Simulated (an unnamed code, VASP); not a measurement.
# Si in VASP and in the unnamed code

```
Si
1.0
    -2.21456    2.35874    1.27618
     2.24006   -2.33324    1.27382
     2.26193    2.37826   -1.22880
Si
2
Cartesian
  0.0260 1.1985 1.4322
  2.2614 1.2053 -0.1110
```

Change from the starting cell: equal xy, yz and zx shear strains of +2 %, crystal datasets.

Alike in both runs: task electric field gradients; functional LDA; k mesh 16 × 16 × 16; occupations fermi-dirac, width 0.05 eV; no spin polarisation.

```csv
,VASP,unnamed code
version,VASP 6.6.1,unnamed code
potentials or method,"VASP PAW LDA potentials, release 64 (Si), cutoff 520 eV","all-electron PAW with datasets made for the crystal, scalar-relativistic"
```

VASP gave:

* pressure (GPa): 11.0
* traceless stress, the component that is largest in VASP (GPa): 1.84
* rms of the force components (eV/Å): 0.036
* size of Vzz on the site where it differs most (V/Å²): 26.8

Q: Estimate the unnamed code's values.

A: Pressure (GPa): 10.8; traceless stress, the component that is largest in VASP (GPa): 1.79; rms of the force components (eV/Å): 0.036; size of Vzz on the site where it differs most (V/Å²): 26.1.

LDA's correlation is that of Perdew and Zunger in VASP and of Perdew and Wang (1992) in the unnamed code. Atom by atom the forces differ by 0.001 eV/Å (rms over components). The unnamed code ran all-electron here, and VASP with PAW potentials.

How long it took:

- unnamed code: 64 s of wall time on 1 thread of an Arm Neoverse V1, started by `dft run input.yaml --threads 1 --pin off --max-ram 3072MiB --backend cpu --events-out ev --progress --plain --runs-dir out`.

Each time is that of a single run on a host shared with other jobs, which can slow it. A run may also have computed things that aren't shown. The unnamed code was a development build.
